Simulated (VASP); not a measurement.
## Ge: single point with revPBE

Crystal: Ge.

```
Ge
1.0
    -2.56904    2.57182    1.42042
     2.57182   -2.56904    1.42042
     2.58370    2.58370   -1.41531
Ge
2
Direct
  0.99991 0.00009 0.00000
  0.75009 0.24991 0.50000
```

| Quantity | Value |
| --- | --- |
| Program | VASP 6.6.1 |
| Task | single point |
| Functional | revPBE |
| Potentials or basis | VASP PAW PBE potentials, release 64 (Ge_d) |
| Cutoff | 520 eV |
| k mesh | 14 × 14 × 10 |
| Occupations | fermi-dirac, width 0.1 eV |
| Spin | no spin polarisation |
| Dipole correction | no |
| Further INCAR settings | ALGO = Normal; EDIFF = 1e-07; NBANDS = 21 |

* Pressure: 2.9 GPa
* Largest force: 0.005 eV/Å
* Band gap on the k mesh: zero (bands 14 and 15 overlap by 5.15 eV)

Forces on the atoms (eV/Å):
```
Ge  -0.003  0.003  0.000
Ge   0.003 -0.003  0.000
```

Stress tensor (GPa, compression positive):
```
 2.75 -0.39  0.00
-0.39  2.75  0.00
 0.00  0.00  3.10
```

Levels at points of the mesh, in eV from the Fermi level:
```tsv
k point	band 10	band 11	band 12	band 13	band 14	band 15	band 16	band 17	band 18	band 19
(0.00, 0.00, 0.00)	-24.46	-13.12	-3.89	-2.26	-2.16	3.38	7.64	7.67	7.79	7.99
(0.50, 0.00, 0.00)	-24.51	-8.09	-6.35	-2.58	-1.89	-1.37	2.50	3.59	5.49	8.84
(0.50, 0.50, 0.00)	-24.55	-10.38	-10.37	0.67	0.69	2.01	2.01	7.15	7.22	10.95
(0.00, 0.00, 0.50)	-24.55	-10.40	-10.40	0.75	0.75	2.11	2.11	7.21	7.21	11.01
(0.50, 0.00, 0.50)	-24.51	-8.06	-6.34	-2.60	-1.90	-1.38	2.49	3.54	5.48	8.85
(0.50, 0.50, 0.50)	-24.59	-8.70	-8.70	-5.77	-5.77	5.79	5.79	11.07	11.07	15.18
```

Run time: 6.3 min on 1 thread of Intel Xeon 8481C, on a shared host, peak memory 0.43 GiB.

Caveat: the PAW data sets were made with another functional, which shifts forces and pressure a little.
